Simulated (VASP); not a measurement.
Write the native input for VASP 6.6.1 that does the following.

```
Task                   : relaxation of cell and atoms
Functional             : PBE
Potentials or basis    : VASP PAW PBE potentials, release 64 (Cs_sv)
Cutoff                 : 600 eV
k mesh                 : 10 × 10 × 10
Occupations            : fermi-dirac, width 0.05 eV
Spin                   : no spin polarisation
Dipole correction      : no
Further INCAR settings : ALGO = Normal; EDIFF = 1e-07; IBRION = 2; EDIFFG = -0.005; NSW = 60; ISIF = 3
```

The structure of Cs lies in POSCAR:

```
Cs
1.0
    0.0000000000      3.8769736737      3.8769736737
    3.8769736737      0.0000000000      3.8769736737
    3.8769736737      3.8769736737      0.0000000000
Cs
1
Direct
    0.0000000000      0.0000000000      0.0000000000
```

This isn't the form of Cs at room conditions, which is bcc.

One way to write it, as run:

INCAR

```
  PREC = Accurate
  ENCUT = 600
  EDIFF = 1E-7
  ISMEAR = -1
  SIGMA = 0.05
  LREAL = F
  LASPH = T
  NELM = 60
  ALGO = Normal
  ISIF = 3
  LWAVE = F
  LCHARG = F
  GGA = PE
  IBRION = 2
  NSW = 60
  EDIFFG = -0.005
```

KPOINTS

```
Automatic mesh
0
Gamma
  10 10 10
```

Potentials or basis: VASP PAW PBE potentials, release 64 (Cs_sv).

The run is started by

```bash
$ cat potpaw_PBE.64/Cs_sv/POTCAR > POTCAR
$ mpirun -np 1 vasp_std > vasp.out
```

It gave:

```json
{
 "Relaxed volume": "117.30 Å³/atom",
 "Relaxed cell": "a = 5.495 Å, b = 5.495 Å, c = 5.495 Å, α = 60.00°, β = 60.00°, γ = 60.00°",
 "Space group after relaxing (to 0.1 Å)": "Fm-3m (No. 225)",
 "Energy gained by relaxing": "0.0 meV/atom",
 "Ionic steps": "3",
 "Pressure after relaxing": "0.0 GPa",
 "Band gap on the k mesh": "zero (an odd number of electrons rules out a gap without spin polarisation)"
}
```

Caveat: spin-orbit coupling is left out, which moves the levels of the heavy elements.

Wall time 2.8 min on 1 thread of Oxide Virtual Turin-like Processor, with other jobs on the host, peak memory 0.31 GiB.
